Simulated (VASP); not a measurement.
Here is a VASP 6.6.1 calculation.

INCAR

```
SYSTEM = Ge5F
PREC = Accurate
ENCUT = 600
EDIFF = 1E-7
ISMEAR = 0
SIGMA = 0.1
LREAL = .False.
LASPH = .True.
NELM = 60
ALGO = Normal
ISIF = 3
LWAVE = .False.
LCHARG = .False.
GGA = PE
IBRION = 2
NSW = 90
EDIFFG = -0.04
```

Contents of KPOINTS:

```
Automatic mesh
0
Gamma
  4 4 4
  0 0 0
```

The input POSCAR:

```
Ge5F
1.0
    0.0000000000      3.7581508300      3.7581508300
    3.7581508300      0.0000000000      3.7581508300
    3.7581508300      3.7581508300      0.0000000000
Ge F
5 1
Direct
    0.7500000000      0.7500000000      0.7500000000
    0.3758891600      0.3758891600      0.8723325100
    0.3758891600      0.8723325100      0.3758891600
    0.3758891600      0.3758891600      0.3758891600
    0.8723325100      0.3758891600      0.3758891600
    0.0000000000      0.0000000000      0.0000000000
```

Potentials or basis: VASP PAW PBE potentials, release 64 (Ge_d, F).

Launch:

```console
$ cat potpaw_PBE.64/Ge_d/POTCAR potpaw_PBE.64/F/POTCAR > POTCAR
$ mpirun -np 1 vasp_std > vasp.out
```

Task: What does it give for the relaxed volume?

Result: 18.98 Å³/atom.

Task: What does it give for the relaxed cell?

Result: a = 5.440 Å, b = 5.440 Å, c = 5.440 Å, α = 60.00°, β = 60.00°, γ = 60.00°.

Task: Estimate the space group after relaxing (to 0.1 Å).

Result: F-43m (No. 216).

Final structure:
```yaml
crystal:
  lattice:
    - [0.00000, 3.84691, 3.84691]
    - [3.84691, 0.00000, 3.84691]
    - [3.84691, 3.84691, 0.00000]
  atoms:
    - { symbol: Ge, position: [0.75000, 0.75000, 0.75000] }
    - { symbol: Ge, position: [0.37452, 0.37452, 0.87643] }
    - { symbol: Ge, position: [0.37452, 0.87643, 0.37452] }
    - { symbol: Ge, position: [0.37452, 0.37452, 0.37452] }
    - { symbol: Ge, position: [0.87643, 0.37452, 0.37452] }
    - { symbol: F, position: [0.00000, 0.00000, 0.00000] }
```

Caveat: the k points lie up to 0.35 Å⁻¹ apart in the final cell, too coarse for converged energies and pressures of a metal; an odd number of electrons without spin polarisation forces a metal; a magnetic or distorted state may lie lower.

The PBE cell relaxation behind this (6 atoms in its input) took 1.9 min of wall time on one MPI rank of Intel Xeon 6975P-C (Granite Rapids). The host was shared, so the time is rough.
